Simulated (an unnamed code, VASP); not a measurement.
# CuSn3 in VASP and in the unnamed code

```
Sn Cu
1.0
    -2.23990    2.23990    4.87070
     2.23990   -2.23990    4.87070
     2.23990    2.23990   -4.87070
Sn Cu
3 1
Cartesian
  0.0305 0.0746 4.8690
  2.2084 0.0208 2.4461
  -0.0262 2.2453 2.4470
  -0.0193 0.0592 0.0253
```

Change from the starting cell: atoms moved at random, drawn with an rms of 0.05 Å.

Alike in both runs: task single point; functional PBEsol; k mesh 8 × 8 × 8; occupations fermi-dirac, width 0.05 eV; no spin polarisation.

|  | VASP | unnamed code |
| --- | --- | --- |
| version | VASP 6.6.1 | unnamed code |
| potentials or method | VASP PAW PBE potentials, release 64 (Sn_d, Cu), cutoff 520 eV | all-electron LAPW, scalar-relativistic |

|  | VASP | unnamed code | unnamed code less VASP |
| --- | --- | --- | --- |
| gap on the k mesh at the Fermi level (eV) | none | none | - |
| pressure (GPa) | -4.1 | -4.1 | +0.06 |
| traceless stress, the component that is largest in VASP (GPa) | -0.19 | -0.19 | -0.003 |
| rms of the force components (eV/Å) | 0.034 | 0.033 | -0.0003 |

VASP's potentials were made for PBE, not for PBEsol. Atom by atom the forces differ by 0.000 eV/Å (rms over components). A gap of «none» marks a metal or a gap that the smearing closes. The unnamed code ran all-electron here, and VASP with PAW potentials.

Time and hardware:

- unnamed code: 127 s of wall time on 2 threads of an Intel Xeon 6975P-C (Granite Rapids), started by `dft run input.yaml --threads 2 --pin off --max-ram 8192MiB --backend cpu --events-out ev --progress --plain --runs-dir out`.

Each run was timed once on a host shared with other jobs, which can slow it. A time includes anything else that the run computed. The unnamed code was a development build.
